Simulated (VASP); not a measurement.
# MgAl2Cl2 (P-3m1) in VASP: relaxation of cell and atoms with PBE

Aim: the relaxation of cell and atoms of MgAl2Cl2 with PBE.

Everything below comes from runs of VASP 6.6.1. Logs are shortened: lines on timing, memory, paths and dates and some standing lists are left out, and cuts for length are marked.

### 1 The cell of the first run

The structure is trigonal, space group P-3m1 (No. 164). Conventional cell: a = 4.021 Å, b = 4.021 Å, c = 6.926 Å, α = 90.00°, β = 90.00°, γ = 120.00°. Al (site symmetry 3m) has 4 Cl at 2.45 to 2.47 Å and 3 Al at 2.88 Å within 3.2 Å. Within 3.2 Å of Cl (site symmetry 3m) lie 4 Al at 2.45 to 2.47 Å and 3 Mg at 2.96 Å. Within 4.1 Å of Mg (site symmetry -3m) lie 6 Cl at 2.96 Å and 6 Al at 3.50 Å and 6 Mg at 4.02 Å.

### 2 Relaxation of cell and atoms, PBE

Contents of INCAR:

```
SYSTEM = MgAl2Cl2
PREC = Accurate
ENCUT = 840
EDIFF = 1E-7
ISMEAR = -1
SIGMA = 0.0429
LREAL = .FALSE.
LASPH = .TRUE.
NELM = 120
ALGO = Normal
ISIF = 3
LWAVE = .FALSE.
LCHARG = .FALSE.
GGA = PE
IBRION = 2
NSW = 60
EDIFFG = -0.01
GGA_COMPAT = .FALSE.
NELMIN = 4
```

Contents of KPOINTS:

```
regular mesh
0
G
  5 5 3
  0 0 0
```

Contents of POSCAR:

```
MgAl2Cl2
1.0
    4.0207810000      0.0000000000      0.0000000000
   -2.0103910000      3.4821020000      0.0000000000
    0.0000000000      0.0000000000      6.9259360000
Al Cl Mg
2 2 1
Direct
    0.3333300000      0.6666700000      0.3773000000
    0.6666700000      0.3333300000      0.6227000000
    0.3333300000      0.6666700000      0.7346000000
    0.6666700000      0.3333300000      0.2654000000
    0.0000000000      0.0000000000      0.0000000000
```

Potentials or basis: VASP PAW PBE potentials, release 64 (Al, Cl, Mg_sv).

The run is started by

```
$ cat potpaw_PBE.64/Al/POTCAR potpaw_PBE.64/Cl/POTCAR potpaw_PBE.64/Mg_sv/POTCAR > POTCAR
$ mpirun -np 1 vasp_std > vasp.out
```

OUTCAR:

```text
SYSTEM = MgAl2Cl2
   PREC = Accurate
   ENCUT = 840
   EDIFF = 1E-7
   ISMEAR = -1
   LREAL = .FALSE.
   LASPH = .TRUE.
   NELM = 120
   ISIF = 3
   GGA = PE
   IBRION = 2
   NSW = 60
   EDIFFG = -0.01
   NELMIN = 4

 ion  position               nearest neighbor table
   1  0.333  0.667  0.377-   4 2.45   4 2.45   4 2.45   3 2.47   2 2.88   2 2.88   2 2.88
   2  0.667  0.333  0.623-   3 2.45   3 2.45   3 2.45   4 2.47   1 2.88   1 2.88   1 2.88
   3  0.333  0.667  0.735-   2 2.45   2 2.45   2 2.45   1 2.47
   4  0.667  0.333  0.265-   1 2.45   1 2.45   1 2.45   2 2.47
   5  0.000  0.000  0.000-

  LATTYP: Found a hexagonal cell.
 ALAT       =     4.0207810000
 C/A-ratio  =     1.7225350000

  Lattice vectors:

 A1 = (   4.0207810000,   0.0000000000,   0.0000000000)
 A2 = (  -2.0103910000,   3.4821020000,   0.0000000000)
 A3 = (   0.0000000000,   0.0000000000,   6.9259360000)

Analysis of symmetry for initial positions (statically):
=====================================================================
 Subroutine PRICEL returns:
 Original cell was already a primitive cell.

 Routine SETGRP: Setting up the symmetry group for a
 hexagonal supercell.

 Subroutine GETGRP returns: Found  4 space group operations
 (whereof  4 operations were pure point group operations)
 out of a pool of 24 trial point group operations.

The static configuration has the point symmetry C_2h.

Analysis of symmetry for dynamics (positions and initial velocities):
=====================================================================
 Subroutine PRICEL returns:
 Original cell was already a primitive cell.

 Routine SETGRP: Setting up the symmetry group for a
 hexagonal supercell.

 Subroutine GETGRP returns: Found  4 space group operations
 (whereof  4 operations were pure point group operations)
 out of a pool of 24 trial point group operations.

The dynamic configuration has the point symmetry C_2h.

 Subroutine INISYM returns: Found  4 space group operations
 (whereof  4 operations are pure point group operations),
 and found     1 'primitive' translations

----------------------------------------------------------------------------------------

                                     Primitive cell

  volume of cell :      96.9684

  direct lattice vectors                    reciprocal lattice vectors
     4.020781000  0.000000000  0.000000000     0.248707900  0.143591464  0.000000000
    -2.010391000  3.482102000  0.000000000     0.000000000  0.287182857  0.000000000
     0.000000000  0.000000000  6.925936000     0.000000000  0.000000000  0.144384817

  length of vectors
     4.020781000  4.020784291  6.925936000     0.287183092  0.287182857  0.144384817

[... 105 lines left out ...]
     AMIX_MAG =   1.60;   BMIX_MAG =  1.00
  volume/ion in A,a.u.               =      19.39       130.88
  Fermi-wavevector in a.u.,A,eV,Ry     =   1.107232  2.092364 16.680222  1.225962
  Thomas-Fermi vector in A             =   2.243743
   LORBIT       =      0    0 simple, 1 ext, 2 COOP (PROOUT), +10 PAW based schemes
   GGA     = PE    functional components
   LHFCALC =     F    Hartree Fock is set to
   AEXX    =    0.0000 exact exchange contribution
   IVDW    =     0    specifies the selected vdW correction
   LEPSILON=     F    determine dielectric tensor
   LRPA    =     F    only Hartree local field effects (RPA)
 conjugate gradient relaxation of ions
 non-spin polarized calculation
  energy-cutoff  :      840.00
  volume of cell :       96.97
 maximum number of plane-waves:      5391
 NGX is ok and might be reduce to    40

--------------------------------------- Ionic step        1  -------------------------------------------

 number of electron      29.9999992 magnetization

 Free energy of the ion-electron system (eV)
  ---------------------------------------------------
  ext. energy  EPLUGINS =         0.00000000
  ---------------------------------------------------
  free energy    TOTEN  =        -9.20434717 eV

  energy without entropy =       -9.18311488  energy(sigma->0) =       -9.19373102

------------------------ aborting loop because EDIFF is reached ----------------------------------------

  FORCE on cell =-STRESS in cart. coord.  units (eV):
  Direction    XX          YY          ZZ          XY          YZ          ZX
  --------------------------------------------------------------------------------------
  -------------------------------------------------------------------------------------
  Total       10.4800742     10.4808045     12.7226007      0.0006127      0.0000094     -0.0000164
  in kB      173.1587964    173.1708634    210.2113196      0.0101231      0.0001555     -0.0002704
  external PRESSURE =     185.5136598 kB  Pullay stress =       0.0000000 kB
[... 98 lines left out ...]
  FREE ENERGIE OF THE ION-ELECTRON SYSTEM (eV)
  ---------------------------------------------------
  free  energy   TOTEN  =       -12.2425312476 eV

  energy  without entropy=      -12.2258631756  energy(sigma->0) =      -12.23419721

 E-fermi :   6.0901     XC(G=0):  -9.3808

 val. band max:        6.0540820594   @ k =   0.4000   0.4000   0.3333
 cond. band min:       6.1135030655   @ k =   0.2000   0.2000   0.0000
 fundamental gap:      0.0594210061
 Fermi energy:         6.0901290469

 k-point     1 :       0.0000    0.0000    0.0000
  band No.  band energies     occupation
      1     -71.3675      2.00000
      2     -38.1435      2.00000
      3     -38.1435      2.00000
      4     -38.1273      2.00000
      5     -13.5458      2.00000
      6     -12.2907      2.00000
[... 505 lines left out ...]
      6     -11.9166      2.00000
[... 11 lines left out ...]
     18       8.8522      0.00000
     19       9.7703      0.00000

[... ionic steps 4 to 23 ...]

--------------------------------------- Ionic step       24  -------------------------------------------

 number of electron      29.9999969 magnetization

------------------------ aborting loop because EDIFF is reached ----------------------------------------
[... 73 lines left out ...]
--------------------------------------- Ionic step       26  -------------------------------------------

 number of electron      29.9999972 magnetization

 Free energy of the ion-electron system (eV)
  ---------------------------------------------------
  ext. energy  EPLUGINS =         0.00000000
  ---------------------------------------------------
  free energy    TOTEN  =       -15.77726466 eV

  energy without entropy =      -15.75743026  energy(sigma->0) =      -15.76734746

 E-fermi :   4.3175     XC(G=0):  -8.5635

 val. band max:        4.2805904195   @ k =   0.4000   0.4000   0.0000
 cond. band min:       4.3884026360   @ k =   0.4000   0.2000   0.3333
 fundamental gap:      0.1078122164
 Fermi energy:         4.3174565137

 k-point     1 :       0.0000    0.0000    0.0000
  band No.  band energies     occupation
      1     -73.7558      2.00000
      2     -40.5391      2.00000
      3     -40.5391      2.00000
      4     -40.5084      2.00000
      5     -14.0156      2.00000
      6     -13.3225      2.00000
[... 549 lines left out ...]
  FREE ENERGIE OF THE ION-ELECTRON SYSTEM (eV)
  ---------------------------------------------------
  free  energy   TOTEN  =       -15.7772646605 eV

  energy  without entropy=      -15.7574302626  energy(sigma->0) =      -15.76734746

 reached required accuracy - stopping structural energy minimisation
```

OSZICAR:

```text
N       E                     dE             d eps       ncg     rms          rms(c)
DAV:   1     0.234236360686E+03    0.23424E+03   -0.19310E+04  1032   0.211E+03
DAV:   2     0.102630843522E+02   -0.22397E+03   -0.21818E+03  1197   0.367E+02
DAV:   3    -0.897959148094E+01   -0.19243E+02   -0.18467E+02  1312   0.946E+01
DAV:   4    -0.971745377768E+01   -0.73786E+00   -0.72237E+00  1228   0.168E+01
[... 312 lines left out ...]
DAV:   3    -0.157772727000E+02    0.16538E-03   -0.50102E-04  1046   0.193E-01    0.333E-02
DAV:   4    -0.157772670764E+02    0.56236E-05   -0.32674E-05  1009   0.515E-02    0.194E-02
DAV:   5    -0.157772647949E+02    0.22815E-05   -0.99061E-06  1316   0.245E-02    0.538E-03
DAV:   6    -0.157772646212E+02    0.17372E-06   -0.75444E-07  1065   0.726E-03    0.385E-03
DAV:   7    -0.157772646605E+02   -0.39311E-07   -0.16490E-07   863   0.287E-03
  26 F= -.15777265E+02 E0= -.15767347E+02  d E =-.738883E-03
```

Run time: 16 min. Hardware: 1 thread of Intel Xeon 6975P-C (Granite Rapids), shared host; peak memory 0.4 GiB.

Results:

```
Free energy                           : -15.7773 eV
Relaxed volume                        : 23.81 Å³/atom
Relaxed cell                          : a = 3.646 Å, b = 3.646 Å, c = 10.344 Å, α = 90.00°, β = 90.00°, γ = 120.00°
Space group after relaxing (to 0.1 Å) : P-3m1 (No. 164)
Pressure after relaxing               : 0.0 GPa
Largest force after relaxing          : 0.005 eV/Å
Band gap on the k mesh                : zero (bands 15 and 16 overlap by 0.84 eV)
```

Forces in eV/Å, atoms in the order of the input:
```
Al   0.000  0.000 -0.003
Al   0.000  0.000  0.003
Cl   0.000  0.000  0.005
Cl   0.000  0.000 -0.005
Mg   0.000  0.000  0.000
```

Final structure:
```
Al Cl Mg
1.0
     3.64580    0.00005   -0.00008
    -1.82286    3.15738    0.00008
    -0.00022    0.00013   10.34362
Al Cl Mg
2 2 1
Direct
  0.33332 0.66668 0.42675
  0.66668 0.33332 0.57325
  0.33332 0.66668 0.86863
  0.66668 0.33332 0.13137
  0.00000 0.00000 0.00000
```

Caveat: the k points lie up to 0.40 Å⁻¹ apart in the final cell, too coarse for converged energies and pressures of a metal; the volume moved by over 15 % at a fixed basis, so the end points are rough.

The gap in the log of VASP goes by the Fermi energy; the results here count the filled bands.